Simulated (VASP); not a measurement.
# H2 in VASP: notebook

Runs on H2. Level: PBE+D3(BJ). Tasks: single point.

All numbers are computed with VASP 6.6.1; they aren't measurements. Logs are shortened: lines on timing, memory, paths and dates and some standing lists are left out, and cuts for length are marked.

## (1) The cell of the first run

The cell holds a molecule in a box, 2 atoms: a = 10.000 Å, b = 10.000 Å, c = 10.000 Å, α = 90.00°, β = 90.00°, γ = 90.00°.

## (2) Single point, PBE+D3(BJ)

Contents of INCAR:

```
SYSTEM = H
PREC = Accurate
ENCUT = 400
EDIFF = 1E-6
ISMEAR = 0
SIGMA = 0.02
LREAL = .False.
LASPH = .True.
NELM = 120
ALGO = Normal
ISIF = 2
LWAVE = .False.
LCHARG = .False.
GGA = PE
IVDW = 12
NBANDS = 8
GGA_COMPAT = .False.
NELMDL = -8
```

Contents of KPOINTS:

```
regular mesh
0
Gamma
  1 1 1
  0 0 0
```

Contents of POSCAR:

```
H
1.0
   10.0000000000      0.0000000000      0.0000000000
    0.0000000000     10.0000000000      0.0000000000
    0.0000000000      0.0000000000     10.0000000000
H
2
Direct
    0.5000000000      0.5000000000      0.4530000000
    0.5000000000      0.5000000000      0.5470000000
```

Potentials or basis: VASP PAW PBE potentials, release 64 (H).

On the command line:

```bash
cat potpaw_PBE.64/H/POTCAR > POTCAR
mpirun -np 1 vasp_gam > vasp.out
```

OUTCAR:

```text
SYSTEM = H
   PREC = Accurate
   ENCUT = 400
   EDIFF = 1E-6
   ISMEAR = 0
   LREAL = .False.
   LASPH = .True.
   NELM = 120
   ISIF = 2
   GGA = PE
   IVDW = 12
   NELMDL = -8
 IVDW          = 12

 ion  position               nearest neighbor table
   1  0.500  0.500  0.453-
   2  0.500  0.500  0.547-

  LATTYP: Found a simple cubic cell.
 ALAT       =    10.0000000000

  Lattice vectors:

 A1 = (  10.0000000000,   0.0000000000,   0.0000000000)
 A2 = (   0.0000000000,  10.0000000000,   0.0000000000)
 A3 = (   0.0000000000,   0.0000000000,  10.0000000000)

Analysis of symmetry for initial positions (statically):
=====================================================================
 Subroutine PRICEL returns:
 Original cell was already a primitive cell.

 Routine SETGRP: Setting up the symmetry group for a
 simple cubic supercell.

 Subroutine GETGRP returns: Found 16 space group operations
 (whereof 16 operations were pure point group operations)
 out of a pool of 48 trial point group operations.

The static configuration has the point symmetry D_4h.

Analysis of symmetry for dynamics (positions and initial velocities):
=====================================================================
 Subroutine PRICEL returns:
 Original cell was already a primitive cell.

 Routine SETGRP: Setting up the symmetry group for a
 simple cubic supercell.

 Subroutine GETGRP returns: Found 16 space group operations
 (whereof 16 operations were pure point group operations)
 out of a pool of 48 trial point group operations.

The dynamic configuration has the point symmetry D_4h.

 Subroutine INISYM returns: Found 16 space group operations
 (whereof 16 operations are pure point group operations),
 and found     1 'primitive' translations

----------------------------------------------------------------------------------------

                                     Primitive cell

  volume of cell :    1000.0000

  direct lattice vectors                    reciprocal lattice vectors
    10.000000000  0.000000000  0.000000000     0.100000000  0.000000000  0.000000000
     0.000000000 10.000000000  0.000000000     0.000000000  0.100000000  0.000000000
     0.000000000  0.000000000 10.000000000     0.000000000  0.000000000  0.100000000

  length of vectors
    10.000000000 10.000000000 10.000000000     0.100000000  0.100000000  0.100000000

  position of ions in fractional coordinates (direct lattice)
     0.500000000  0.500000000  0.453000000
     0.500000000  0.500000000  0.547000000

  ion indices of the primitive-cell ions
   primitive index   ion index
                 1           1
                 2           2

----------------------------------------------------------------------------------------

 KPOINTS: regular mesh

Automatic generation of k-mesh.
 Grid dimensions read from file:
 generate k-points for:    1    1    1

 Generating k-lattice:

  Cartesian coordinates                     Fractional coordinates (reciprocal lattice)
     0.100000000  0.000000000  0.000000000     1.000000000  0.000000000  0.000000000
     0.000000000  0.100000000  0.000000000     0.000000000  1.000000000  0.000000000
     0.000000000  0.000000000  0.100000000     0.000000000  0.000000000  1.000000000

  Length of vectors
     0.100000000  0.100000000  0.100000000

  Shift w.r.t. Gamma in fractional coordinates (k-lattice)
     0.000000000  0.000000000  0.000000000

 Subroutine IBZKPT returns following result:
 ===========================================

 Found      1 irreducible k-points:

 Following reciprocal coordinates:
            Coordinates               Weight
  0.000000  0.000000  0.000000      1.000000
   k-points           NKPTS =      1   k-points in BZ     NKDIM =      1   number of bands    NBANDS=      8
   number of dos      NEDOS =    301   number of ions     NIONS =      2
   total plane-waves  NPLWV = 343000
   dimension x,y,z NGX =    70 NGY =   70 NGZ =   70
   dimension x,y,z NGXF=   140 NGYF=  140 NGZF=  140
   ions per type =               2
   NGX,Y,Z   is equivalent  to a cutoff of  11.64, 11.64, 11.64 a.u.
   NGXF,Y,Z  is equivalent  to a cutoff of  23.27, 23.27, 23.27 a.u.
 SYSTEM =  H
   PREC   = accura    normal or accurate (medium, high low for compatibility)
   ISTART =      0    job   : 0-new  1-cont  2-samecut
   ICHARG =      2    charge: 1-file 2-atom 10-const
   ISPIN  =      1    spin polarized calculation?
   LNONCOLLINEAR =      F non collinear calculations
   LSORBIT =      F    spin-orbit coupling
   LASPH  =      T    aspherical Exc in radial PAW
   ENCUT  =  400.0 eV  29.40 Ry    5.42 a.u.  16.31 16.31 16.31*2*pi/ulx,y,z
   NELM   =    120;   NELMIN=  2; NELMDL= -8     # of ELM steps
   EDIFF  = 0.1E-05   stopping-criterion for ELM
   LREAL  =      F    real-space projection
   EDIFFG = 0.1E-04   stopping-criterion for IOM
   NSW    =      0    number of steps for IOM
   IBRION =     -1    ionic relax: 0-MD 1-quasi-New 2-CG
   NFREE  =      0    steps in history (QN), initial steepest desc. (CG)
   ISIF   =      2    stress and relaxation
   ISYM   =      2    0-nonsym 1-usesym 2-fastsym
   POTIM  = 0.5000    time-step for ionic-motion
   TEBEG  =    0.0;   TEEND  =   0.0 temperature during run
   PSTRESS=    0.0 pullay stress
   NELECT =       2.0000    total number of electrons
   NUPDOWN=      -1.0000    fix difference up-down
   EMIN   =  10.00;   EMAX   =-10.00  energy-range for DOS
   EFERMI =   0.00;   METHOD = LEGACY
   ISMEAR =     0;   SIGMA  =   0.02  broadening in eV -4-tet -1-fermi 0-gaus
   EFERMI_NEDOS =   21; number of points for ismear=-14 and -15
   IALGO  =     38    algorithm
   IMIX   =      4    mixing-type and parameters
     AMIX     =   0.40;   BMIX     =  1.00
     AMIX_MAG =   1.60;   BMIX_MAG =  1.00
  volume/ion in A,a.u.               =     500.00      3374.17
  Fermi-wavevector in a.u.,A,eV,Ry     =   0.206261  0.389778  0.578844  0.042544
  Thomas-Fermi vector in A             =   0.968418
   LORBIT       =      0    0 simple, 1 ext, 2 COOP (PROOUT), +10 PAW based schemes
   GGA     = PE    functional components
   LHFCALC =     F    Hartree Fock is set to
   AEXX    =    0.0000 exact exchange contribution
   IVDW    =    12    specifies the selected vdW correction
   LEPSILON=     F    determine dielectric tensor
   LRPA    =     F    only Hartree local field effects (RPA)
 non-spin polarized calculation
 Gauss-broadening in eV      SIGMA  =   0.02
  energy-cutoff  :      400.00
  volume of cell :     1000.00
 maximum number of plane-waves:      9019
 NGX is ok and might be reduce to    70

 number of electron       2.0000001 magnetization

 Free energy of the ion-electron system (eV)
  ---------------------------------------------------
  ext. energy  EPLUGINS =         0.00000000
  ---------------------------------------------------
  free energy    TOTEN  =        -6.33747392 eV

  energy without entropy =       -6.33747392  energy(sigma->0) =       -6.33747392

 E-fermi :  -9.4054     XC(G=0):  -0.4213

 val. band max:       -9.5048960440   @ k =   0.0000   0.0000   0.0000
 cond. band min:      -0.3930894151   @ k =   0.0000   0.0000   0.0000
 fundamental gap:      9.1118066289
 Fermi energy:        -9.4053740937

 k-point     1 :       0.0000    0.0000    0.0000
  band No.  band energies     occupation
      1      -9.5049      2.00000
      2      -0.3931      0.00000
      3      -0.1822      0.00000
      4       0.8719      0.00000
      5       0.8719      0.00000
      6       1.3168      0.00000
      7       1.3546      0.00000
      8       1.4016      0.00000

------------------------ aborting loop because EDIFF is reached ----------------------------------------

 Edisp (eV)   -0.00555

 E8    (eV) :    -0.0012

  FORCE on cell =-STRESS in cart. coord.  units (eV):
  Direction    XX          YY          ZZ          XY          YZ          ZX
  --------------------------------------------------------------------------------------
  -------------------------------------------------------------------------------------
  Total      -0.10656    -0.10656    -3.58800    -0.00000     0.00000    -0.00000
  in kB      -0.17072    -0.17072    -5.74861    -0.00000     0.00000    -0.00000
  external pressure =       -2.03 kB  Pullay stress =        0.00 kB

 VOLUME and BASIS-vectors are now :
 -----------------------------------------------------------------------------
  energy-cutoff  :      400.00
  volume of cell :     1000.00
      direct lattice vectors                 reciprocal lattice vectors
    10.000000000  0.000000000  0.000000000     0.100000000  0.000000000  0.000000000
     0.000000000 10.000000000  0.000000000     0.000000000  0.100000000  0.000000000
     0.000000000  0.000000000 10.000000000     0.000000000  0.000000000  0.100000000

 POSITION                                       TOTAL-FORCE (eV/Angst)
 -----------------------------------------------------------------------------------
      5.00000      5.00000      4.53000         0.000000      0.000000      3.709645
      5.00000      5.00000      5.47000         0.000000     -0.000000     -3.709645
 -----------------------------------------------------------------------------------
    total drift:                                0.000000      0.000000      0.000000

  FREE ENERGIE OF THE ION-ELECTRON SYSTEM (eV)
  ---------------------------------------------------
  free  energy   TOTEN  =        -6.3430251306 eV

  energy  without entropy=       -6.3430251306  energy(sigma->0) =       -6.34302513
```

Wall time 46 s (1 thread of Intel Xeon (Emerald Rapids), shared host); peak memory 0.62 GiB.

Results:

```yaml
Free_energy: -6.3430 eV
Largest_force: 3.710 eV/Å
Gap_between_the_frontier_levels: 9.11 eV
Dispersion_energy_per_atom: -0.003 eV
```

Forces in eV/Å, atoms in the order of the input:
```
H    0.000  0.000  3.710
H    0.000  0.000 -3.710
```

## (3) Single point, PBE+D3(BJ)

INCAR is that of step 2.

Contents of KPOINTS:

```
Automatic mesh
0
Gamma
  1 1 1
  0 0 0
```

Contents of POSCAR:

```
H
1.0
   10.0000000000      0.0000000000      0.0000000000
    0.0000000000     10.0000000000      0.0000000000
    0.0000000000      0.0000000000     10.0000000000
H
2
Direct
    0.5000000000      0.5000000000      0.4700000000
    0.5000000000      0.5000000000      0.5300000000
```

Potentials or basis: VASP PAW PBE potentials, release 64 (H).

On the command line:

```bash
cat potpaw_PBE.64/H/POTCAR > POTCAR
mpirun -np 1 vasp_gam > vasp.out
```

Wall time 34 s (1 thread of Intel Xeon 8481C, shared host); peak memory 0.62 GiB.

It converged, with:

```
Free energy                     : -6.2068 eV
Largest force                   : 8.889 eV/Å
Gap between the frontier levels : 10.95 eV
Dispersion energy per atom      : -0.001 eV
```

Forces on the atoms (eV/Å):
```
H    0.000  0.000 -8.889
H    0.000  0.000  8.889
```

Levels at points of the mesh, in eV from the valence-band top:
| k point | band 1 | band 2 | band 3 | band 4 | band 5 | band 6 |
| --- | --- | --- | --- | --- | --- | --- |
| (0.00, 0.00, 0.00) | 0.00 | 10.95 | 11.87 | 12.13 | 12.13 | 12.46 |

## (4) Single point, PBE+D3(BJ)

Contents of INCAR:

```
PREC = Accurate ; ENCUT = 400
EDIFF = 1E-6 ; ISMEAR = 0
SIGMA = 0.02 ; LREAL = F
LASPH = T ; NELM = 120
ALGO = Normal ; ISIF = 2
LWAVE = F ; LCHARG = F
GGA = PE ; IVDW = 12
NBANDS = 8 ; GGA_COMPAT = F
NELMDL = -8
```

Contents of KPOINTS:

```
Automatic mesh
0
Gamma
  1 1 1
```

Contents of POSCAR:

```
H
1.0
   10.0000000000      0.0000000000      0.0000000000
    0.0000000000     10.0000000000      0.0000000000
    0.0000000000      0.0000000000     10.0000000000
H
2
Direct
    0.5000000000      0.5000000000      0.4650000000
    0.5000000000      0.5000000000      0.5350000000
```

On the command line:

```bash
cat potpaw_PBE.64/H/POTCAR > POTCAR
mpirun -np 1 vasp_gam > vasp.out
```

Run time: 34 s. Hardware: 1 thread of Intel Xeon 8481C, shared host; peak memory 0.62 GiB.

It converged, with:

- Free energy: -6.7134 eV
- Largest force: 2.038 eV/Å
- Gap between the frontier levels: 10.38 eV
- Dispersion energy per atom: -0.001 eV

Forces in eV/Å, atoms in the order of the input:
```
H    0.000  0.000 -2.038
H    0.000  0.000  2.038
```

Levels at points of the mesh, in eV from the valence-band top:
```tsv
k point	band 1	band 2	band 3	band 4	band 5
(0.00, 0.00, 0.00)	0.00	10.38	11.08	11.53	11.53
```

## (5) Summary

| cell | gap on the mesh (eV) | largest force (eV/Å) |
| --- | --- | --- |
| as given, atomic positions A | 9.11 | 3.71 |
| as given, atomic positions B | 10.95 | 8.89 |
| as given, atomic positions C | 10.38 | 2.04 |

Alike in all rows: task single point; level PBE+D3(BJ); potentials or basis VASP PAW PBE potentials, release 64 (H); no spin polarisation; k mesh 1 × 1 × 1; cutoff (eV) 400; smearing gaussian 0.02 eV.

Absolute energies hang on the potentials; compare differences alone.
